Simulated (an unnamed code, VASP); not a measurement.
This is a calculation of SBr3 for the unnamed code.

input.yaml

```yaml
crystal:
  lattice:
    - [-1.941519, 1.941519, 8.12064]
    - [1.941519, -1.941519, 8.12064]
    - [1.941519, 1.941519, -8.12064]
  atoms:
    - { symbol: Br, position: [0.5, 0.5, 0.0] }
    - { symbol: Br, position: [0.25, 0.75, 0.5] }
    - { symbol: Br, position: [0.75, 0.25, 0.5] }
    - { symbol: S, position: [0.0, 0.0, 0.0] }
hamiltonian:
  xc: pbe
  pseudopotentials: { kind: paw }
kpoints:
  mp_grid: { grid: [10, 10, 10] }
scf:
  occupations: { method: fermi_dirac, width: 0.05 }
output:
  forces: true
  stress: true
  eigenvalues: true
```

Potentials or basis: unnamed-code PAW.

The run is started by

```bash
$ dft run input.yaml --threads 2 --pin off --max-ram 5120MiB --backend cpu --events-out ev --progress --plain --runs-dir out
```

Problem. Translate it to VASP 6.6.1. Potentials there: VASP PAW PBE potentials, release 64 (Br, S).

Solution. As run (the cutoff follows the program's own potentials):

INCAR

```
SYSTEM = SBr3
  PREC = Accurate
  ENCUT = 520
  EDIFF = 1E-6
  ISMEAR = -1
  SIGMA = 0.05
  LREAL = .FALSE.
  LASPH = .TRUE.
  NELM = 60
  ALGO = Normal
  ISIF = 2
  LWAVE = .FALSE.
  LCHARG = .TRUE.
  GGA = PE
  LELF = .TRUE.
  LVHAR = .TRUE.
  NBANDS = 22
```

KPOINTS

```
regular mesh
0
G
  10 10 10
  0 0 0
```

File POSCAR:

```
SBr3
1.0
   -1.9415190000      1.9415190000      8.1206400000
    1.9415190000     -1.9415190000      8.1206400000
    1.9415190000      1.9415190000     -8.1206400000
Br S
3 1
Direct
    0.5000000000      0.5000000000      0.0000000000
    0.2500000000      0.7500000000      0.5000000000
    0.7500000000      0.2500000000      0.5000000000
    0.0000000000      0.0000000000      0.0000000000
```

Potentials or basis: VASP PAW PBE potentials, release 64 (Br, S).

Run with:

```bash
$ cat potpaw_PBE.64/Br/POTCAR potpaw_PBE.64/S/POTCAR > POTCAR
$ mpirun -np 1 vasp_std > vasp.out
```

Both were run:

|  | VASP | unnamed code | unnamed code less VASP |
| --- | --- | --- | --- |
| gap on the k mesh at the Fermi level (eV) | none | none | - |
| pressure (GPa) | 0.2 | 0.2 | +0.02 |

A gap of «none» marks a metal or a gap that the smearing closes. The functional is the same, so the differences come from potentials, cutoffs and numerics.

Run times:

- unnamed code: 5.3 s of wall time on 2 threads of an Arm Neoverse V2, started by `dft run input.yaml --threads 2 --pin off --max-ram 5120MiB --backend cpu --events-out ev --progress --plain --runs-dir out`.

Each run was timed once on a shared host, so it is rough. A time includes anything else that the run computed. The unnamed code was a development build.
